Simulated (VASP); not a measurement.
# NaPt2BrO2 (P4/mmm) in VASP: further runs, part 2 of 2

VASP 6.6.1. Earlier steps stand in the parts before.

## (3) Relaxation of cell and atoms, PBE

This run uses another cell than the first one, of 15.35 Å³/atom.

The input, INCAR:

```
SYSTEM = NaPt2BrO2
ALGO = Normal
EDIFF = 1E-7
EDIFFG = -0.08
ENCUT = 600
GGA = PE
GGA_COMPAT = .False.
IBRION = 2
ISIF = 3
ISMEAR = 0
LASPH = .True.
LCHARG = .False.
LREAL = .False.
LWAVE = .False.
NELM = 120
NELMIN = 4
NSW = 36
PREC = Accurate
SIGMA = 0.15
```

The input, KPOINTS:

```
k-points
0
Gamma
  3 3 2
  0 0 0
```

The input, POSCAR:

```
NaPt2BrO2
1.0
    4.1202426900      0.0000000000      0.0000000000
    0.0000000000      4.1202426900      0.0000000000
    0.0000000000      0.0000000000      5.4269367600
Na Pt Br O
1 2 1 2
Direct
    0.0000000000      0.0000000000      0.0000000000
    0.5000000000      0.5000000000      0.2240000100
    0.5000000000      0.5000000000      0.7759999900
    0.0000000000      0.0000000000      0.5000000000
    0.0000000000      0.5000000000      0.5000000000
    0.5000000000      0.0000000000      0.5000000000
```

Potentials or basis: VASP PAW PBE potentials, release 64 (Na_pv, Pt, Br, O).

On the command line:

```bash
$ cat potpaw_PBE.64/Na_pv/POTCAR potpaw_PBE.64/Pt/POTCAR potpaw_PBE.64/Br/POTCAR potpaw_PBE.64/O/POTCAR > POTCAR
$ mpirun -np 1 vasp_std > vasp.out
```

OUTCAR:

```text
SYSTEM = NaPt2BrO2
   EDIFF = 1E-7
   EDIFFG = -0.08
   ENCUT = 600
   GGA = PE
   IBRION = 2
   ISIF = 3
   ISMEAR = 0
   LASPH = .True.
   LREAL = .False.
   NELM = 120
   NELMIN = 4
   NSW = 36
   PREC = Accurate

 ion  position               nearest neighbor table
   1  0.000  0.000  0.000-   4 2.71   4 2.71
   2  0.500  0.500  0.224-   3 2.43   5 2.55   6 2.55   6 2.55   5 2.55   3 3.00
   3  0.500  0.500  0.776-   2 2.43   5 2.55   6 2.55   6 2.55   5 2.55   2 3.00
   4  0.000  0.000  0.500-   5 2.06   6 2.06   5 2.06   6 2.06   1 2.71   1 2.71
   5  0.000  0.500  0.500-   4 2.06   4 2.06   2 2.55   3 2.55   2 2.55   3 2.55
   6  0.500  0.000  0.500-   4 2.06   4 2.06   2 2.55   2 2.55   3 2.55   3 2.55

  LATTYP: Found a simple tetragonal cell.
 ALAT       =     4.1202426900
 C/A-ratio  =     1.3171400736

  Lattice vectors:

 A1 = (   4.1202426900,   0.0000000000,   0.0000000000)
 A2 = (   0.0000000000,   4.1202426900,   0.0000000000)
 A3 = (   0.0000000000,   0.0000000000,   5.4269367600)

Analysis of symmetry for initial positions (statically):
=====================================================================
 Subroutine PRICEL returns:
 Original cell was already a primitive cell.

 Routine SETGRP: Setting up the symmetry group for a
 simple tetragonal supercell.

 Subroutine GETGRP returns: Found 16 space group operations
 (whereof 16 operations were pure point group operations)
 out of a pool of 16 trial point group operations.

The static configuration has the point symmetry D_4h.

Analysis of symmetry for dynamics (positions and initial velocities):
=====================================================================
 Subroutine PRICEL returns:
 Original cell was already a primitive cell.

 Routine SETGRP: Setting up the symmetry group for a
 simple tetragonal supercell.

 Subroutine GETGRP returns: Found 16 space group operations
 (whereof 16 operations were pure point group operations)
 out of a pool of 16 trial point group operations.

[... 112 lines left out ...]
  Thomas-Fermi vector in A             =   2.430063
   LORBIT       =      0    0 simple, 1 ext, 2 COOP (PROOUT), +10 PAW based schemes
   GGA     = PE    functional components
   LHFCALC =     F    Hartree Fock is set to
   AEXX    =    0.0000 exact exchange contribution
   IVDW    =     0    specifies the selected vdW correction
   LEPSILON=     F    determine dielectric tensor
   LRPA    =     F    only Hartree local field effects (RPA)
 conjugate gradient relaxation of ions
 non-spin polarized calculation
 Gauss-broadening in eV      SIGMA  =   0.15
  energy-cutoff  :      600.00
  volume of cell :       92.13
 maximum number of plane-waves:      3113
 NGX is ok and might be reduce to    36

--------------------------------------- Ionic step        1  -------------------------------------------

 number of electron      46.0000001 magnetization

 Free energy of the ion-electron system (eV)
  ---------------------------------------------------
  ext. energy  EPLUGINS =         0.00000000
  ---------------------------------------------------
  free energy    TOTEN  =       -20.70636058 eV

  energy without entropy =      -20.62246304  energy(sigma->0) =      -20.66441181

------------------------ aborting loop because EDIFF is reached ----------------------------------------

  FORCE on cell =-STRESS in cart. coord.  units (eV):
  Direction    XX          YY          ZZ          XY          YZ          ZX
  --------------------------------------------------------------------------------------
  -------------------------------------------------------------------------------------
  Total        4.9393118      4.9393118      1.8125894      0.0000000      0.0000000      0.0000000
  in kB       85.8967368     85.8967368     31.5217025      0.0000000      0.0000000      0.0000000
  external PRESSURE =      67.7717253 kB  Pullay stress =       0.0000000 kB
[... 101 lines left out ...]
  FREE ENERGIE OF THE ION-ELECTRON SYSTEM (eV)
  ---------------------------------------------------
  free  energy   TOTEN  =       -20.8994487272 eV

  energy  without entropy=      -20.8214469232  energy(sigma->0) =      -20.86044783

[... ionic steps 4 to 8 ...]

--------------------------------------- Ionic step        9  -------------------------------------------

 number of electron      46.0000001 magnetization

------------------------ aborting loop because EDIFF is reached ----------------------------------------
[... 75 lines left out ...]
--------------------------------------- Ionic step       11  -------------------------------------------

 number of electron      46.0000001 magnetization

 Free energy of the ion-electron system (eV)
  ---------------------------------------------------
  ext. energy  EPLUGINS =         0.00000000
  ---------------------------------------------------
  free energy    TOTEN  =       -20.91899425 eV

  energy without entropy =      -20.84904970  energy(sigma->0) =      -20.88402197

 E-fermi :   4.3336     XC(G=0): -10.4484

 val. band max:        4.2353238468   @ k =   0.3333   0.3333   0.0000
 cond. band min:       4.3765587529   @ k =   0.3333   0.3333   0.0000
 fundamental gap:      0.1412349061
 Fermi energy:         4.3335792157

 k-point     1 :       0.0000    0.0000    0.0000
  band No.  band energies     occupation
      1     -18.7169      2.00000
      2     -18.6248      2.00000
      3     -18.6248      2.00000
      4     -15.6859      2.00000
      5     -13.5691      2.00000
      6      -9.8368      2.00000
[... 202 lines left out ...]
  FREE ENERGIE OF THE ION-ELECTRON SYSTEM (eV)
  ---------------------------------------------------
  free  energy   TOTEN  =       -20.9189942499 eV

  energy  without entropy=      -20.8490496986  energy(sigma->0) =      -20.88402197

 reached required accuracy - stopping structural energy minimisation
```

CONTCAR:

```text
NaPt2BrO2
   1.00000000000000
     4.3206754192928907    0.0000000000000000    0.0000000000000000
     0.0000000000000000    4.3206754192928907   -0.0000000000000000
    -0.0000000000000000    0.0000000000000000    5.3485100220095125
  Na              Pt              Br              O
     1     2     1     2
Direct
     0.0000000000000000    0.0000000000000000    0.0000000000000000
     0.5000000000000000    0.5000000000000000    0.2251415647875814
     0.5000000000000000    0.5000000000000000    0.7748584352124186
     0.0000000000000000    0.0000000000000000    0.5000000000000000
     0.0000000000000000    0.5000000000000000    0.5000000000000000
     0.5000000000000000    0.0000000000000000    0.5000000000000000

  0.00000000E+00  0.00000000E+00  0.00000000E+00
  0.00000000E+00  0.00000000E+00  0.00000000E+00
  0.00000000E+00  0.00000000E+00  0.00000000E+00
  0.00000000E+00  0.00000000E+00  0.00000000E+00
  0.00000000E+00  0.00000000E+00  0.00000000E+00
  0.00000000E+00  0.00000000E+00  0.00000000E+00
```

Wall time 5.2 min (1 thread of Intel Xeon (Emerald Rapids), shared host); peak memory 0.26 GiB.

What came out:

```
Free energy                           : -20.9190 eV
Relaxed volume                        : 16.64 Å³/atom
Relaxed cell                          : a = 4.321 Å, b = 4.321 Å, c = 5.349 Å, α = 90.00°, β = 90.00°, γ = 90.00°
Space group after relaxing (to 0.1 Å) : P4/mmm (No. 123)
Energy gained by relaxing             : 35.4 meV/atom
Ionic steps                           : 11
Pressure after relaxing               : -0.1 GPa
Band gap on the k mesh                : zero (bands 23 and 24 overlap by 0.52 eV)
```

Forces in eV/Å, atoms in the order of the input:
```
Na   0.000  0.000  0.000
Pt   0.000  0.000  0.002
Pt   0.000  0.000 -0.002
Br   0.000  0.000  0.000
O    0.000  0.000  0.000
O    0.000  0.000  0.000
```

The path:
| step | energy change (eV) | largest force (eV/Å) | pressure (GPa) | volume (Å³) |
| --- | --- | --- | --- | --- |
| 1 | 0.0000 | 0.8062 | 6.78 | 92.13 |
| 2 | -0.1877 | 0.2670 | -0.96 | 101.04 |
| 3 | -0.1931 | 0.1187 | -0.04 | 99.64 |
| 4 | -0.1930 | 0.1351 | -0.14 | 99.79 |
| 5 | -0.1975 | 0.1435 | -0.14 | 99.80 |
| 6 | -0.2087 | 0.1445 | -0.09 | 99.80 |
| 7 | -0.2022 | 0.1185 | 0.50 | 99.73 |
| 8 | -0.2117 | 0.1494 | 0.03 | 99.79 |
| 9 | -0.2118 | 0.1468 | 0.07 | 99.79 |
| 10 | -0.2077 | 0.3209 | -0.34 | 100.00 |
| 11 | -0.2126 | 0.0023 | -0.08 | 99.85 |

Final structure:
```cif
data_structure
_symmetry_space_group_name_H-M 'P 1'
_symmetry_Int_Tables_number 1
_cell_length_a 4.3207
_cell_length_b 4.3207
_cell_length_c 5.3485
_cell_angle_alpha 90.000
_cell_angle_beta 90.000
_cell_angle_gamma 90.000
_cell_volume 99.85
loop_
_atom_site_label
_atom_site_type_symbol
_atom_site_fract_x
_atom_site_fract_y
_atom_site_fract_z
_atom_site_occupancy
Na1 Na 0.00000 0.00000 0.00000 1
Pt1 Pt 0.50000 0.50000 0.22514 1
Pt2 Pt 0.50000 0.50000 0.77486 1
Br1 Br 0.00000 0.00000 0.50000 1
O1 O 0.00000 0.50000 0.50000 1
O2 O 0.50000 0.00000 0.50000 1
```

Levels at points of the mesh, in eV from the Fermi level:
```csv
k point,band 20,band 21,band 22,band 23,band 24,band 25
"(0.00, 0.00, 0.00)",-1.18,-0.39,-0.39,0.10,0.31,3.12
"(0.00, 0.00, 0.50)",-1.20,-0.37,-0.31,0.14,0.29,0.29
```

Caveat: the k points lie up to 0.59 Å⁻¹ apart in the final cell, too coarse for converged energies and pressures of a metal; spin-orbit coupling is left out, which moves the levels of the heavy elements.

## (4) Relaxation of cell and atoms, PBE

This run uses another cell than the first one, of 15.07 Å³/atom.

The input, INCAR:

```
SYSTEM = NaPt2BrO2
ALGO = Normal ; EDIFF = 1E-7
EDIFFG = -0.08 ; ENCUT = 600
GGA = PE ; GGA_COMPAT = .False.
IBRION = 2 ; ISIF = 3
ISMEAR = 0 ; LASPH = .True.
LCHARG = .False. ; LREAL = .False.
LWAVE = .False. ; NELM = 120
NELMIN = 4 ; NSW = 36
PREC = Accurate ; SIGMA = 0.15
```

KPOINTS is that of step 3.

The input, POSCAR:

```
NaPt2BrO2
1.0
    4.0910839500      0.0000000000      0.0000000000
    0.0000000000      4.0910839500      0.0000000000
    0.0000000000      0.0000000000      5.4009832400
Na Pt Br O
1 2 1 2
Direct
    0.0000000000      0.0000000000      0.0000000000
    0.0000000000      0.5000000000      0.5000000000
    0.5000000000      0.0000000000      0.5000000000
    0.0000000000      0.0000000000      0.5000000000
    0.5000000000      0.5000000000      0.7713990200
    0.5000000000      0.5000000000      0.2286009800
```

On the command line:

```bash
$ cat potpaw_PBE.64/Na_pv/POTCAR potpaw_PBE.64/Pt/POTCAR potpaw_PBE.64/Br/POTCAR potpaw_PBE.64/O/POTCAR > POTCAR
$ mpirun -np 1 vasp_std > vasp.out
```

Wall time 5.3 min (1 thread of Intel Xeon 8481C, shared host); peak memory 0.26 GiB.

It converged, with:

```yaml
Free_energy: -21.4052 eV
Relaxed_volume: 20.72 Å³/atom
Relaxed_cell: a = 4.703 Å, b = 4.703 Å, c = 5.621 Å, α = 90.00°, β = 90.00°, γ = 90.00°
Space_group_after_relaxing_to_0.1_Å: P4/mmm (No. 123)
Energy_gained_by_relaxing: 950.5 meV/atom
Ionic_steps: 17
Pressure_after_relaxing: 0.1 GPa
Largest_force_after_relaxing: 0.055 eV/Å
Band_gap_on_the_k_mesh: zero (bands 23 and 24 overlap by 0.65 eV)
```

Forces on the atoms (eV/Å):
```
Na   0.000  0.000  0.000
Pt   0.000  0.000  0.000
Pt   0.000  0.000  0.000
Br   0.000  0.000  0.000
O    0.000  0.000 -0.055
O    0.000  0.000  0.055
```

Stress tensor (GPa, compression positive):
```
 0.30  0.00  0.00
 0.00  0.30  0.00
 0.00  0.00 -0.15
```

Step by step:
```
step  energy change (eV)  largest force (eV/Å)  pressure (GPa)  volume (Å³)
   1              0.0000                0.7158           55.60        90.40
   2             -0.9355                0.3242          -13.56       172.43
   3             -5.0838                0.8054           -3.62       122.48
   4             -5.1168                0.8256           -2.39       120.53
   5             -5.1276                0.8407           -1.04       118.60
   6             -5.1267                0.8364           -1.48       119.20
   7             -5.2144                0.8045           -0.96       117.40
   8             -5.3168                0.7262            0.92       112.81
   9             -5.3223                0.7464            1.58       111.53
  10             -5.4066                0.6956            1.45       112.25
  11             -5.5296                0.2578            2.01       114.42
  12             -5.6415                0.2379            0.67       119.37
  13             -5.6793                0.2497           -0.19       123.85
  14             -5.6816                0.2580           -0.42       125.34
  15             -5.6962                0.2194            0.63       123.63
  16             -5.6966                0.2143            0.90       123.23
  17             -5.7032                0.0546            0.15       124.34
```

Final structure:
```xyz
6
Lattice="4.7031 0.0000 0.0000 0.0000 4.7031 0.0000 0.0000 0.0000 5.6213" Properties=species:S:1:pos:R:3 pbc="T T T"
Na    0.0000    0.0000    0.0000
Pt    0.0000    2.3516    2.8106
Pt    2.3516    0.0000    2.8106
Br    0.0000    0.0000    2.8106
O     2.3516    2.3516    3.8794
O     2.3516    2.3516    1.7419
```

Levels at points of the mesh, in eV from the Fermi level:
```csv
k point,band 19,band 20,band 21,band 22,band 23,band 24,band 25,band 26,band 27
"(0.00, 0.00, 0.00)",-2.34,-1.70,-1.33,-0.68,0.07,0.26,0.36,0.36,1.35
"(0.00, 0.00, 0.50)",-2.08,-1.63,-1.33,-0.60,-0.57,0.33,0.33,0.71,1.50
```

Caveat: the k points lie up to 0.56 Å⁻¹ apart in the final cell, too coarse for converged energies and pressures of a metal; the volume moved by over 15 % at a fixed basis, so the end points are rough; spin-orbit coupling is left out, which moves the levels of the heavy elements; the relaxation stopped at a loose force limit of 0.08 eV/Å, so its end isn't a converged minimum.

## (5) The runs side by side

```csv
cell,gap on the mesh (eV),pressure (GPa),relaxed volume (Å³/atom),largest force (eV/Å)
"relaxed from a = 3.893, b = 3.893, c = 6.688 Å, 6 atoms, atomic positions A",none,-0.5,15.09,0.02
"relaxed from a = 4.120, b = 4.120, c = 5.427 Å, 6 atoms, atomic positions B",none,-0.1,16.64,-
"relaxed from a = 4.091, b = 4.091, c = 5.401 Å, 6 atoms, atomic positions C",none,0.1,20.72,0.05
```

Alike in all rows: task relaxation of cell and atoms; level PBE; potentials or basis VASP PAW PBE potentials, release 64 (Na_pv, Pt, Br, O); no spin polarisation; k mesh 3 × 3 × 2; cutoff (eV) 600; smearing gaussian 0.15 eV.

Caveats: all runs use coarse meshes; spin-orbit coupling is left out, which moves the levels of the heavy elements; a cell axis changed by over 15 % at a fixed basis, so the end point is rough (at least some runs); the volume moved by over 15 % at a fixed basis, so the end points are rough (at least some runs); the relaxation stopped at a loose force limit of 0.08 eV/Å, so its end isn't a converged minimum (at least some runs).

Total energies depend on the potentials used, so only differences within one code and one set of settings carry meaning.

The gap in the log of VASP goes by the Fermi energy; the results here count the filled bands.